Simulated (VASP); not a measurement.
## Ca2MgN2: single point with PBE

The system is Ca2MgN2.

```
Ca Mg N
1.0
     3.10553   -1.79874    0.00000
     3.10553    1.79874    0.00000
    -0.01191    0.00000    8.23097
Ca Mg N
2 1 2
Cartesian
  4.1350 0.0000 2.2681
  2.0641 0.0000 5.9628
  0.0000 0.0000 0.0000
  4.1376 0.0000 6.9276
  2.1115 0.0000 1.3034
```

- Program: VASP 6.6.1
- Task: single point
- Functional: PBE
- Potentials or basis: VASP PAW PBE potentials, release 64 (Ca_sv, Mg, N)
- Cutoff: 600 eV
- k mesh: 2 × 2 × 1
- Occupations: gaussian, width 0.1 eV
- Spin: collinear spin
- Starting moments: [0.0, -5.0, 0.0, 0.0, 0.0] μB
- Dipole correction: no
- Further INCAR settings: ALGO = Normal; EDIFF = 1e-06; NBANDS = 28

```
Pressure                                              : -0.9 GPa
Largest force                                         : 0.406 eV/Å
Net moment                                            : -0.50 μB per cell
Site moments                                          : Ca -0.00; Mg +0.00; N -0.15, -0.16 μB
Valence electrons inside the program's atomic spheres : Ca 8.33; Mg 0.31; N 3.60
```

Forces on the atoms (eV/Å):
```
Ca   0.298  0.000 -0.229
Ca   0.032  0.000  0.252
Mg   0.014  0.000 -0.007
N    0.005  0.000  0.193
N   -0.349  0.000 -0.208
```

Stress tensor (GPa, compression positive):
```
-1.20  0.00  0.33
 0.00 -2.15  0.00
 0.33  0.00  0.51
```

Levels at points of the mesh, in eV from the Fermi level:
Spin up:
| k point | band 11 | band 12 | band 13 | band 14 | band 15 | band 16 | band 17 | band 18 | band 19 | band 20 |
| --- | --- | --- | --- | --- | --- | --- | --- | --- | --- | --- |
| (0.00, 0.00, 0.00) | -2.91 | -0.96 | -0.69 | -0.68 | -0.54 | -0.47 | -0.43 | 4.18 | 4.36 | 5.35 |
| (0.50, 0.00, 0.00) | -2.87 | -1.91 | -1.20 | -0.76 | -0.17 | 0.02 | 1.44 | 2.13 | 3.85 | 4.52 |
| (0.50, 0.50, 0.00) | -2.83 | -1.89 | -1.14 | -0.76 | -0.17 | 0.04 | 1.45 | 2.17 | 3.78 | 4.42 |
Spin down:
```
           k point  band 14  band 15  band 16  band 17  band 18  band 19
(0.00, 0.00, 0.00)    -0.82    -0.80    -0.61    -0.56     4.10     4.22
(0.50, 0.00, 0.00)    -0.88    -0.41    -0.30     1.35     2.09     3.82
(0.50, 0.50, 0.00)    -0.89    -0.41    -0.31     1.36     2.13     3.76
```

Wall time 42 s on 1 thread of Intel(R) Xeon(R) Platinum 8259CL CPU @ 2.50GHz (Skylake/Cascade Lake), with other jobs on the host, peak memory 0.28 GiB.

Caveat: the k points lie up to 1.01 Å⁻¹ apart, too coarse for converged energies, forces and pressures; a moment this small can come from the mesh or the smearing.
